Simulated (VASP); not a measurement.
A run of VASP 6.6.1 is set up as follows.

INCAR

```
PREC = Accurate
ENCUT = 520
EDIFF = 1E-6
ISMEAR = -1
SIGMA = 0.05
LREAL = Auto
LASPH = True
NELM = 100
ALGO = Normal
ISIF = 2
LWAVE = False
LCHARG = False
GGA = PS
ISYM = 0
NBANDS = 296
LUSENCCL = False
```

Contents of KPOINTS:

```
Automatic mesh
0
Gamma
  1 1 1
  0.25 0.25 0.25
```

POSCAR

```
Ga13B3As16
1.0
   10.9774448404      0.0000000000      0.0000000000
    0.0000000000     10.9774448404      0.0000000000
    0.0000000000      0.0000000000     10.9774448404
Ga B As
26 6 32
Direct
    0.0061240000      0.0002410000      0.0056730000
    0.0126900000      0.0002760000      0.4976910000
    0.9966720000      0.4987810000      0.9993380000
    0.4866970000      0.9987830000      0.4968310000
    0.5025760000      0.5002810000      0.9991990000
    0.2536630000      0.2396790000      0.0076390000
    0.2542010000      0.7601000000      0.0048710000
    0.7451980000      0.2437810000      0.9990690000
    0.7494960000      0.2622510000      0.5026190000
    0.7445440000      0.7554520000      0.0015340000
    0.7515190000      0.7367440000      0.5016030000
    0.2556370000      0.9991520000      0.7433070000
    0.2500180000      0.5006510000      0.2616420000
    0.2496230000      0.4998160000      0.7352520000
    0.7445150000      0.9996420000      0.2462430000
    0.7441150000      0.0002170000      0.7586000000
    0.7505070000      0.5002910000      0.2615510000
    0.7492220000      0.5011600000      0.7379570000
    0.0065410000      0.2486210000      0.2600310000
    0.0071520000      0.2559580000      0.7415310000
    0.0101690000      0.7497440000      0.2590680000
    0.0036590000      0.7457260000      0.7400530000
    0.4923770000      0.2464310000      0.2542070000
    0.4944610000      0.2484980000      0.7458950000
    0.4940040000      0.7549600000      0.2560900000
    0.4949680000      0.7493410000      0.7453490000
    0.0132280000      0.4988280000      0.4987430000
    0.4907870000      0.0011000000      0.0064300000
    0.4844060000      0.4977500000      0.4978440000
    0.2465900000      0.2546760000      0.4939570000
    0.2516660000      0.7424690000      0.4918790000
    0.2560850000      0.0004730000      0.2571550000
    0.1389550000      0.1093780000      0.1478100000
    0.1453320000      0.1426230000      0.6128560000
    0.1280700000      0.6245010000      0.1256690000
    0.1264110000      0.6263730000      0.5957380000
    0.6066080000      0.1119050000      0.1139290000
    0.6232610000      0.1236480000      0.6227270000
    0.6239940000      0.6266760000      0.1313240000
    0.6034010000      0.6070060000      0.6096410000
    0.3740600000      0.3776710000      0.1277290000
    0.3708620000      0.3694470000      0.5982120000
    0.3754410000      0.9020080000      0.1332020000
    0.3571770000      0.8551700000      0.6084980000
    0.8728770000      0.3687790000      0.1299460000
    0.8958370000      0.3943790000      0.6114360000
    0.8781920000      0.8721850000      0.1303660000
    0.8725950000      0.8759790000      0.6253240000
    0.3480380000      0.1281470000      0.3750460000
    0.3864910000      0.1105390000      0.8861680000
    0.3742230000      0.6259950000      0.3961380000
    0.3718180000      0.6246140000      0.8745610000
    0.8702590000      0.1247820000      0.3761920000
    0.8822330000      0.1273500000      0.8728920000
    0.8977350000      0.6093790000      0.3893940000
    0.8702980000      0.6278610000      0.8700730000
    0.1272270000      0.3755640000      0.3979710000
    0.1308890000      0.3729760000      0.8761330000
    0.1565230000      0.8721280000      0.3739410000
    0.1247920000      0.8754760000      0.8694410000
    0.6040490000      0.3890180000      0.3882590000
    0.6262450000      0.3739310000      0.8686080000
    0.6270100000      0.8738430000      0.3793120000
    0.6029680000      0.8871340000      0.8909580000
```

Potentials or basis: VASP PAW PBE potentials, release 64 (Ga_d, B, As).

The run is started by

```console
$ cat potpaw_PBE.64/Ga_d/POTCAR potpaw_PBE.64/B/POTCAR potpaw_PBE.64/As/POTCAR > POTCAR
$ mpirun -np 1 vasp_std > vasp.out
```

(1) What does it give for the band gap on the k mesh?

(2) Estimate the pressure.

## Answers

(1) 1.18 eV.

(2) 0.2 GPa.

Caveat: the PAW data sets were made with another functional, which shifts forces and pressure a little; a shifted mesh leaves out Γ, where band edges can lie.

Time and hardware: the PBEsol single point behind this (64 atoms in its input) took 5.4 min of wall time on one NVIDIA H100 GPU, with one MPI rank of AMD EPYC 7R13 (Zen 3). The host and GPU were shared, so the time is rough.
